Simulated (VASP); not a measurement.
Here is a VASP 6.6.1 calculation.

INCAR

```
PREC = Accurate ; ENCUT = 600
EDIFF = 1E-6 ; ISMEAR = 0
SIGMA = 0.05 ; LREAL = F
LASPH = T ; NELM = 200
ALGO = Normal ; ISIF = 2
LWAVE = F ; LCHARG = F
GGA = PE ; NBANDS = 16
GGA_COMPAT = F ; LMAXMIX = 6
```

KPOINTS

```
Automatic mesh
0
Gamma
  8 8 8
```

The input POSCAR:

```
AcO
1.0
    0.0000000000      2.6844762429      2.6844762429
    2.6844762429      0.0000000000      2.6844762429
    2.6844762429      2.6844762429      0.0000000000
Ac O
1 1
Direct
    0.5000000000      0.5000000000      0.5000000000
    0.0000000000      0.0000000000      0.0000000000
```

Potentials or basis: VASP PAW PBE potentials, release 64 (Ac, O).

The run is started by

```bash
$ cat potpaw_PBE.64/Ac/POTCAR potpaw_PBE.64/O/POTCAR > POTCAR
$ mpirun -np 1 vasp_std > vasp.out
```

Question: What does it give for the band gap on the k mesh?

Answer: Zero (an odd number of electrons rules out a gap without spin polarisation).

Question: Predict the pressure.

Answer: 1.3 GPa.

Caveat: spin-orbit coupling is left out, which moves the levels of the heavy elements; an odd number of electrons without spin polarisation forces a metal; a magnetic or distorted state may lie lower.

Timing: the PBE single point behind this (2 atoms in its input) took 45 s on one MPI rank of Intel Xeon 8259CL. The host was shared, so the time is rough.
